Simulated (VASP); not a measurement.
# C (P6_3/mmc) in VASP: notebook

C is run at these levels: revPBE; tasks: single point.

All numbers are computed with VASP 6.6.1; they aren't measurements. Logs are shortened: lines on timing, memory, paths and dates and some standing lists are left out, and cuts for length are marked.

### 1 The cell of the first run

Symmetry: P6_3/mmc, No. 194, hexagonal system. Conventional cell: a = 1.705 Å, b = 1.705 Å, c = 9.211 Å, α = 90.00°, β = 90.00°, γ = 120.00°. C (site symmetry -6m2) has 6 C at 1.71 Å within 2.3 Å.

### 2 Single point, revPBE (11.60 Å³/atom)

Input file INCAR:

```
PREC = Accurate
ENCUT = 600
EDIFF = 1E-6
ISMEAR = -1
SIGMA = 0.1
LREAL = F
LASPH = T
NELM = 120
ALGO = Normal
ISIF = 2
LWAVE = F
LCHARG = F
GGA = RE
NBANDS = 11
GGA_COMPAT = F
```

Input file KPOINTS:

```
regular mesh
0
Gamma
  23 23 4
```

Input file POSCAR:

```
C
1.0
    1.7053908888      0.0000000000      0.0000000000
   -0.8526954444      1.4769118331      0.0000000000
    0.0000000000      0.0000000000      9.2108805574
C
2
Direct
    0.3333333333      0.6666666667      0.2500000000
    0.6666666667      0.3333333333      0.7500000000
```

Potentials or basis: VASP PAW PBE potentials, release 64 (C).

The run is started by

```bash
cat potpaw_PBE.64/C/POTCAR > POTCAR
mpirun -np 1 vasp_std > vasp.out
```

OUTCAR:

```text
PREC = Accurate
   ENCUT = 600
   EDIFF = 1E-6
   ISMEAR = -1
   LREAL = F
   LASPH = T
   NELM = 120
   ISIF = 2
   GGA = RE

 ion  position               nearest neighbor table
   1  0.333  0.667  0.250-
   2  0.667  0.333  0.750-

  LATTYP: Found a hexagonal cell.
 ALAT       =     1.7053908888
 C/A-ratio  =     5.4010377432

  Lattice vectors:

 A1 = (   1.7053908888,   0.0000000000,   0.0000000000)
 A2 = (  -0.8526954444,   1.4769118331,   0.0000000000)
 A3 = (   0.0000000000,   0.0000000000,   9.2108805574)

Analysis of symmetry for initial positions (statically):
=====================================================================
 Subroutine PRICEL returns:
 Original cell was already a primitive cell.

 Routine SETGRP: Setting up the symmetry group for a
 hexagonal supercell.

 Subroutine GETGRP returns: Found 24 space group operations
 (whereof 12 operations were pure point group operations)
 out of a pool of 24 trial point group operations.

The static configuration has the point symmetry D_3d.
 The point group associated with its full space group is D_6h.

Analysis of symmetry for dynamics (positions and initial velocities):
=====================================================================
 Subroutine PRICEL returns:
 Original cell was already a primitive cell.

 Routine SETGRP: Setting up the symmetry group for a
 hexagonal supercell.

 Subroutine GETGRP returns: Found 24 space group operations
 (whereof 12 operations were pure point group operations)
 out of a pool of 24 trial point group operations.

The dynamic configuration has the point symmetry D_3d.
 The point group associated with its full space group is D_6h.

 Subroutine INISYM returns: Found 24 space group operations
 (whereof 12 operations are pure point group operations),
 and found     1 'primitive' translations

----------------------------------------------------------------------------------------

                                     Primitive cell

  volume of cell :      23.1996

  direct lattice vectors                    reciprocal lattice vectors
     1.705390889  0.000000000  0.000000000     0.586375831  0.338544244  0.000000000
    -0.852695444  1.476911833  0.000000000     0.000000000  0.677088488  0.000000000
     0.000000000  0.000000000  9.210880557     0.000000000  0.000000000  0.108567253

[... 88 lines left out ...]
   NFREE  =      0    steps in history (QN), initial steepest desc. (CG)
   ISIF   =      2    stress and relaxation
   ISYM   =      2    0-nonsym 1-usesym 2-fastsym
   POTIM  = 0.5000    time-step for ionic-motion
   TEBEG  =    0.0;   TEEND  =   0.0 temperature during run
   PSTRESS=    0.0 pullay stress
   NELECT =       8.0000    total number of electrons
   NUPDOWN=      -1.0000    fix difference up-down
   EMIN   =  10.00;   EMAX   =-10.00  energy-range for DOS
   EFERMI =   0.00;   METHOD = LEGACY
   ISMEAR =    -1;   SIGMA  =   0.10  broadening in eV -4-tet -1-fermi 0-gaus
   EFERMI_NEDOS =   21; number of points for ismear=-14 and -15
   IALGO  =     38    algorithm
   IMIX   =      4    mixing-type and parameters
     AMIX     =   0.40;   BMIX     =  1.00
     AMIX_MAG =   1.60;   BMIX_MAG =  1.00
  volume/ion in A,a.u.               =      11.60        78.28
  Fermi-wavevector in a.u.,A,eV,Ry     =   1.148008  2.169421 17.931425  1.317923
  Thomas-Fermi vector in A             =   2.284685
   LORBIT       =      0    0 simple, 1 ext, 2 COOP (PROOUT), +10 PAW based schemes
   GGA     = RE    functional components
   LHFCALC =     F    Hartree Fock is set to
   AEXX    =    0.0000 exact exchange contribution
   IVDW    =     0    specifies the selected vdW correction
   LEPSILON=     F    determine dielectric tensor
   LRPA    =     F    only Hartree local field effects (RPA)
 non-spin polarized calculation
  energy-cutoff  :      600.00
  volume of cell :       23.20
 maximum number of plane-waves:       802
 NGX is ok and might be reduce to    14

 number of electron       8.0000000 magnetization

 Free energy of the ion-electron system (eV)
  ---------------------------------------------------
  ext. energy  EPLUGINS =         0.00000000
  ---------------------------------------------------
  free energy    TOTEN  =        -9.92399490 eV

  energy without entropy =       -9.90596008  energy(sigma->0) =       -9.91497749

 E-fermi :   3.4156     XC(G=0):  -8.4755

 val. band max:        3.4091701252   @ k =   0.3913   0.0000   0.0000
 cond. band min:       3.5677700631   @ k =   0.3478   0.0870   0.0000
 fundamental gap:      0.1585999379
 Fermi energy:         3.4156245074

 k-point     1 :       0.0000    0.0000    0.0000
  band No.  band energies     occupation
      1     -18.2082      2.00000
      2     -18.1966      2.00000
      3      -5.4455      2.00000
      4      -5.2099      2.00000
      5       6.1140      0.00000
      6       9.0815      0.00000
      7      11.5029      0.00000
      8      17.9087      0.00000
      9      20.0851      0.00000
     10      20.0851      0.00000
     11      20.0851      0.00000
[... 309 lines left out ...]
 k-point    24 :       0.0870    0.0870    0.0000
  band No.  band energies     occupation
      1     -17.0391      2.00000
      2     -17.0284      2.00000
      3      -4.0362      2.00000
      4      -3.8106      2.00000
      5       7.5462      0.00000
      6      10.5493      0.00000
      7      12.4722      0.00000
      8      16.5863      0.00000
      9      17.3363      0.00000
     10      17.6444      0.00000
     11      17.6446      0.00000

 [... further k-points ...]

------------------------ aborting loop because EDIFF is reached ----------------------------------------

  FORCE on cell =-STRESS in cart. coord.  units (eV):
  Direction    XX          YY          ZZ          XY          YZ          ZX
  --------------------------------------------------------------------------------------
  -------------------------------------------------------------------------------------
  Total        0.8251401      0.8251401      0.0086711      0.0000000      0.0000000      0.0000000
  in kB       56.9847457     56.9847457      0.5988350      0.0000000      0.0000000      0.0000000
  external PRESSURE =      38.1894421 kB  Pullay stress =       0.0000000 kB

 VOLUME and BASIS-vectors are now :
 -----------------------------------------------------------------------------
  energy-cutoff  :      600.00
  volume of cell :       23.20
      direct lattice vectors                 reciprocal lattice vectors
     1.705390889  0.000000000  0.000000000     0.586375831  0.338544244  0.000000000
    -0.852695444  1.476911833  0.000000000     0.000000000  0.677088488  0.000000000
     0.000000000  0.000000000  9.210880557     0.000000000  0.000000000  0.108567253

 POSITION                                       TOTAL-FORCE (eV/Angst)
 -----------------------------------------------------------------------------------
     -0.00000      0.98461      2.30272         0.000000      0.000000      0.000000
      0.85270      0.49230      6.90816        -0.000000     -0.000000      0.000000
 -----------------------------------------------------------------------------------
    total drift:                                0.000000     -0.000000      0.000000

  FREE ENERGIE OF THE ION-ELECTRON SYSTEM (eV)
  ---------------------------------------------------
  free  energy   TOTEN  =        -9.9239949007 eV

  energy  without entropy=       -9.9059600815  energy(sigma->0) =       -9.91497749
```

OSZICAR:

```text
N       E                     dE             d eps       ncg     rms          rms(c)
DAV:   1     0.219266982469E+02    0.21927E+02   -0.46887E+03  3755   0.717E+02
DAV:   2    -0.895644190087E+01   -0.30883E+02   -0.28651E+02  5281   0.133E+02
DAV:   3    -0.100863538388E+02   -0.11299E+01   -0.11040E+01  4744   0.211E+01
DAV:   4    -0.100931954210E+02   -0.68416E-02   -0.68391E-02  4331   0.192E+00
DAV:   5    -0.100932347784E+02   -0.39357E-04   -0.39357E-04  4571   0.144E-01    0.307E+00
DAV:   6    -0.996937299856E+01    0.12386E+00   -0.85121E-02  3904   0.157E+00    0.183E+00
DAV:   7    -0.992135387053E+01    0.48019E-01   -0.12355E-01  4011   0.192E+00    0.309E-01
DAV:   8    -0.992377210733E+01   -0.24182E-02   -0.32390E-03  3883   0.427E-01    0.446E-02
DAV:   9    -0.992397923044E+01   -0.20712E-03   -0.16837E-04  3999   0.123E-01    0.223E-02
DAV:  10    -0.992399518796E+01   -0.15958E-04   -0.11529E-04  3843   0.844E-02    0.477E-03
DAV:  11    -0.992399490074E+01    0.28722E-06   -0.16683E-06  4053   0.102E-02
   1 F= -.99239949E+01 E0= -.99149775E+01  d E =-.180348E-01
```

stdout:

```text
POSCAR found type information on POSCAR C
 POSCAR found :  1 types and       2 ions
 scaLAPACK will be used
 -----------------------------------------------------------------------------
|                                                                             |
|                                                                             |
|     You enforced a specific xc type in the INCAR file but a different       |
|     I HOPE YOU KNOW WHAT YOU ARE DOING!                                     |
|                                                                             |
 -----------------------------------------------------------------------------

 LDA part: xc-table for (Slater+PW92), standard interpolation
 POSCAR, INCAR and KPOINTS ok, starting setup
 FFT: planning ... GRIDC
 FFT: planning ... GRID_SOFT
 FFT: planning ... GRID
 WAVECAR not read
 entering main loop
```

It took 30 s on 1 thread of Intel Xeon 8481C, shared host; peak memory 0.17 GiB.

What came out:

```
Free energy            : -9.9240 eV
Pressure               : 3.8 GPa
Band gap on the k mesh : zero (bands 4 and 5 overlap by 0.86 eV)
```

Levels at points of the mesh, in eV from the Fermi level:
```
           k point  band 1  band 2  band 3  band 4  band 5  band 6  band 7  band 8  band 9
(0.00, 0.00, 0.00)  -21.62  -21.61   -8.86   -8.63    2.70    5.67    8.09   14.49   16.67
(0.00, 0.00, 0.50)  -21.62  -21.62   -8.75   -8.75    3.73    3.73   11.22   11.22   16.67
```

Caveat: the stress differs along the axes, from 0 to 6 GPa; the PAW data sets were made with another functional, which shifts forces and pressure a little; this functional lacks dispersion, which binds layers or chains, so the pressure and a relaxed spacing across them are unreliable.

### 3 Single point, revPBE (11.12 Å³/atom)

This run uses another cell than the first one, of 11.12 Å³/atom.

Input file INCAR:

```
SYSTEM = C
ALGO = Normal
EDIFF = 1E-6
ENCUT = 600
GGA = RE
GGA_COMPAT = .FALSE.
ISIF = 2
ISMEAR = -1
LASPH = .TRUE.
LCHARG = .TRUE.
LELF = .TRUE.
LREAL = .FALSE.
LVHAR = .TRUE.
LWAVE = .FALSE.
NBANDS = 11
NELM = 120
PREC = Accurate
SIGMA = 0.1
```

Input file KPOINTS:

```
k-points
0
G
  23 23 4
  0 0 0
```

Input file POSCAR:

```
C
1.0
    1.6813680989      0.0000000000      0.0000000000
   -0.8406840494      1.4561074868      0.0000000000
    0.0000000000      0.0000000000      9.0811325625
C
2
Direct
    0.3333333333      0.6666666667      0.2500000000
    0.6666666667      0.3333333333      0.7500000000
```

Potentials or basis: VASP PAW PBE potentials, release 64 (C).

The run is started by

```bash
cat potpaw_PBE.64/C/POTCAR > POTCAR
mpirun -np 1 vasp_std > vasp.out
```

OUTCAR:

```text
SYSTEM = C
   EDIFF = 1E-6
   ENCUT = 600
   GGA = RE
   ISIF = 2
   ISMEAR = -1
   LASPH = .TRUE.
   LREAL = .FALSE.
   NELM = 120
   PREC = Accurate

 ion  position               nearest neighbor table
   1  0.333  0.667  0.250-
   2  0.667  0.333  0.750-

  LATTYP: Found a hexagonal cell.
 ALAT       =     1.6813680989
 C/A-ratio  =     5.4010377433

  Lattice vectors:

 A1 = (   1.6813680989,   0.0000000000,   0.0000000000)
 A2 = (  -0.8406840494,   1.4561074868,   0.0000000000)
 A3 = (   0.0000000000,   0.0000000000,   9.0811325625)

Analysis of symmetry for initial positions (statically):
=====================================================================
 Subroutine PRICEL returns:
 Original cell was already a primitive cell.

 Routine SETGRP: Setting up the symmetry group for a
 hexagonal supercell.

 Subroutine GETGRP returns: Found 24 space group operations
 (whereof 12 operations were pure point group operations)
 out of a pool of 24 trial point group operations.

The static configuration has the point symmetry D_3d.
 The point group associated with its full space group is D_6h.

Analysis of symmetry for dynamics (positions and initial velocities):
=====================================================================
 Subroutine PRICEL returns:
 Original cell was already a primitive cell.

 Routine SETGRP: Setting up the symmetry group for a
 hexagonal supercell.

 Subroutine GETGRP returns: Found 24 space group operations
 (whereof 12 operations were pure point group operations)
 out of a pool of 24 trial point group operations.

The dynamic configuration has the point symmetry D_3d.
 The point group associated with its full space group is D_6h.

 Subroutine INISYM returns: Found 24 space group operations
 (whereof 12 operations are pure point group operations),
 and found     1 'primitive' translations

----------------------------------------------------------------------------------------
[... 119 lines left out ...]
   LHFCALC =     F    Hartree Fock is set to
   AEXX    =    0.0000 exact exchange contribution
   IVDW    =     0    specifies the selected vdW correction
   LEPSILON=     F    determine dielectric tensor
   LRPA    =     F    only Hartree local field effects (RPA)
 non-spin polarized calculation
  energy-cutoff  :      600.00
  volume of cell :       22.23
 maximum number of plane-waves:       768
 NGX is ok and might be reduce to    14

 number of electron       8.0000000 magnetization

 Free energy of the ion-electron system (eV)
  ---------------------------------------------------
  ext. energy  EPLUGINS =         0.00000000
  ---------------------------------------------------
  free energy    TOTEN  =        -9.88289643 eV

  energy without entropy =       -9.86716218  energy(sigma->0) =       -9.87502930

 E-fermi :   3.8626     XC(G=0):  -8.6295

 val. band max:        3.7537059446   @ k =   0.3913  -0.0000   0.0000
 cond. band min:       3.9047634086   @ k =   0.3478   0.0435   0.0000
 fundamental gap:      0.1510574640
 Fermi energy:         3.8626129433

 k-point     1 :       0.0000    0.0000    0.0000
  band No.  band energies     occupation
      1     -18.3300      2.00000
      2     -18.3170      2.00000
      3      -5.4471      2.00000
      4      -5.1961      2.00000
      5       6.3373      0.00000
      6       9.4241      0.00000
      7      11.8955      0.00000
      8      18.5539      0.00000
      9      21.2359      0.00000
     10      21.2359      0.00000
     11      21.2361      0.00000
[... 309 lines left out ...]
 k-point    24 :       0.0870    0.0870    0.0000
  band No.  band energies     occupation
      1     -17.1370      2.00000
      2     -17.1251      2.00000
      3      -3.9897      2.00000
      4      -3.7488      2.00000
      5       7.8081      0.00000
      6      10.9372      0.00000
      7      12.9125      0.00000
      8      17.5857      0.00000
      9      18.3785      0.00000
     10      18.6541      0.00000
     11      18.6542      0.00000

 [... further k-points ...]

------------------------ aborting loop because EDIFF is reached ----------------------------------------

  FORCE on cell =-STRESS in cart. coord.  units (eV):
  Direction    XX          YY          ZZ          XY          YZ          ZX
  --------------------------------------------------------------------------------------
  -------------------------------------------------------------------------------------
  Total        1.9896119      1.9896119      0.0122455      0.0000000     -0.0000000      0.0000000
  in kB      143.3780575    143.3780575      0.8824503      0.0000000     -0.0000000      0.0000000
  external PRESSURE =      95.8795218 kB  Pullay stress =       0.0000000 kB

 VOLUME and BASIS-vectors are now :
 -----------------------------------------------------------------------------
  energy-cutoff  :      600.00
  volume of cell :       22.23
      direct lattice vectors                 reciprocal lattice vectors
     1.681368099  0.000000000  0.000000000     0.594753761  0.343381244  0.000000000
    -0.840684049  1.456107487  0.000000000     0.000000000  0.686762488  0.000000000
     0.000000000  0.000000000  9.081132563     0.000000000  0.000000000  0.110118423

 POSITION                                       TOTAL-FORCE (eV/Angst)
 -----------------------------------------------------------------------------------
     -0.00000      0.97074      2.27028        -0.000000      0.000000      0.000000
      0.84068      0.48537      6.81085         0.000000     -0.000000      0.000000
 -----------------------------------------------------------------------------------
    total drift:                               -0.000000      0.000000     -0.000000

  FREE ENERGIE OF THE ION-ELECTRON SYSTEM (eV)
  ---------------------------------------------------
  free  energy   TOTEN  =        -9.8828964288 eV

  energy  without entropy=       -9.8671621752  energy(sigma->0) =       -9.87502930
```

stdout:

```text
POSCAR found type information on POSCAR C
 POSCAR found :  1 types and       2 ions
 scaLAPACK will be used
 -----------------------------------------------------------------------------
|                                                                             |
|                                                                             |
|     You enforced a specific xc type in the INCAR file but a different       |
|     I HOPE YOU KNOW WHAT YOU ARE DOING!                                     |
|                                                                             |
 -----------------------------------------------------------------------------

 LDA part: xc-table for (Slater+PW92), standard interpolation
 POSCAR, INCAR and KPOINTS ok, starting setup
 FFT: planning ... GRIDC
 FFT: planning ... GRID_SOFT
 FFT: planning ... GRID
 WAVECAR not read
 entering main loop
```

It took 48 s on 1 thread of Intel Xeon 8481C, shared host; peak memory 0.16 GiB.

What came out:

```
Free energy            : -9.8829 eV
Pressure               : 9.6 GPa
Band gap on the k mesh : zero (bands 4 and 5 overlap by 0.97 eV)
```

Levels at points of the mesh, in eV from the Fermi level:
```tsv
k point	band 1	band 2	band 3	band 4	band 5	band 6	band 7	band 8
(0.00, 0.00, 0.00)	-22.19	-22.18	-9.31	-9.06	2.47	5.56	8.03	14.69
(0.00, 0.00, 0.50)	-22.19	-22.19	-9.19	-9.19	3.54	3.54	11.29	11.29
```

Caveat: the stress differs along the axes, from 0 to 14 GPa; the PAW data sets were made with another functional, which shifts forces and pressure a little; this functional lacks dispersion, which binds layers or chains, so the pressure and a relaxed spacing across them are unreliable.

[end of part 1 of 2]

The gap in the log of VASP goes by the Fermi energy; the results here count the filled bands.